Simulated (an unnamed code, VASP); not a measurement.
**Br in VASP and in the unnamed code**

The input POSCAR:

```
Br
1.0
   -1.4234917050      1.4234917050      3.5775173700
    1.4234917050     -1.4234917050      3.5775173700
    1.4234917050      1.4234917050     -3.5775173700
Br
1
Direct
    0.0000000000      0.0000000000      0.0000000000
```

The input INCAR.step1:

```
PREC     = Accurate       # precision mode
ENCUT    = 440            # plane-wave cutoff, eV
EDIFF    = 1E-5           # SCF threshold, eV
ISMEAR   = -1             # smearing method
SIGMA    = 0.1            # smearing width, eV
LREAL    = F              # projectors in reciprocal space
LASPH    = T              # aspherical terms in the spheres
NELM     = 200            # most SCF steps
ALGO     = Normal         # electronic algorithm
ISIF     = 2              # what is computed and relaxed
LWAVE    = T              # write WAVECAR
LCHARG   = F              # write CHGCAR
MAGMOM   = 0 0 0          # initial moments
LORBIT   = 11             # projections on sites
LSORBIT  = T              # spin-orbit coupling
GGA_COMPAT= F            
LORBMOM  = T            
NBANDS   = 18             # bands
GGA      = PE             # functional
KPAR     = 4
```

The input INCAR.step2:

```
PREC     = Accurate       # precision mode
ENCUT    = 440            # plane-wave cutoff, eV
EDIFF    = 1E-6           # SCF threshold, eV
ISMEAR   = -1             # smearing method
SIGMA    = 0.1            # smearing width, eV
LREAL    = F              # projectors in reciprocal space
LASPH    = T              # aspherical terms in the spheres
NELM     = 200            # most SCF steps
ALGO     = Normal         # electronic algorithm
ISIF     = 2              # what is computed and relaxed
LWAVE    = F              # write WAVECAR
LCHARG   = F              # write CHGCAR
MAGMOM   = 0 0 0          # initial moments
LORBIT   = 11             # projections on sites
LSORBIT  = T              # spin-orbit coupling
GGA_COMPAT= F            
LORBMOM  = T            
METAGGA  = R2SCAN         # meta-GGA
LHFCALC  = T              # exact exchange
AEXX     = 0.1            # exact-exchange fraction
LMIXTAU  = T            
PRECFOCK = Normal       
IVDW     = 12             # dispersion correction
VDW_S6   = 1.0          
VDW_S8   = 1.1236       
VDW_A1   = 0.4709       
VDW_A2   = 5.9157       
NBANDS   = 18             # bands
ISTART   = 1            
KPAR     = 4
```

Contents of KPOINTS:

```
Automatic mesh
0
Gamma
  7 7 7
```

Contents of input.yaml:

```yaml
crystal:
  lattice: { a: 2.84698341, b: 2.84698341, c: 7.15503474, alpha: 90.0, beta: 90.0, gamma: 90.0 }
  space_group: 139
  reduce_to_primitive: true
  atoms:
    - { symbol: Br, wyckoff: "2a", position: [0.0, 0.0, 0.0] }
hamiltonian:
  xc: r2scanh
  pseudopotentials: { kind: nc_fr, accuracy: standard }
  dispersion: d3bj
magnetization:
  noncollinear: true
  spin_orbit: true
kpoints:
  mp_grid: { grid: [7, 7, 7] }
scf:
  occupations: { method: fermi_dirac, width: 0.1 }
  n_extra_bands: 6
output:
  forces: true
  stress: true
  eigenvalues: true
  dos: { projected: false, de: 0.05 }
```

Alike in both runs: functional r2SCANh; dispersion D3(BJ); k mesh 7 × 7 × 7; occupations fermi-dirac, width 0.1 eV; non-collinear spin, spin-orbit coupling.

|  | VASP | unnamed code |
| --- | --- | --- |
| version | VASP 6.6.1 | unnamed code |
| potentials or method | VASP PAW PBE potentials, release 64 (Br) | PseudoDojo standard (PBE files) |
| plane-wave cutoff (eV) | 440 | 626 |
| valence electrons in the cell | 7 | 7 |
| task | single point | density of states |

```tsv
	VASP	unnamed code	unnamed code less VASP
pressure (GPa)	-0.6	-0.6	-0.06
traceless stress, the component that is largest in VASP (GPa)	-0.05	0.14	+0.192
```

VASP's potentials were made for PBE, not for r2SCANh.

The k mesh is coarse, so the values compare programs but aren't converged. Noted on the unnamed code's run: the meta-GGA runs on potentials made for a GGA.

Time and hardware:

- unnamed code: 105 s of wall time on 1 thread of an AMD EPYC 9R45 (Zen 5), started by `dft run input.yaml --threads 1 --pin off --max-ram 2560MiB --backend cpu --events-out ev --progress --plain --runs-dir out`.

Each time is that of a single run on a host shared with other jobs, which can slow it. A run may also have computed things that aren't shown. The unnamed code was a development build.
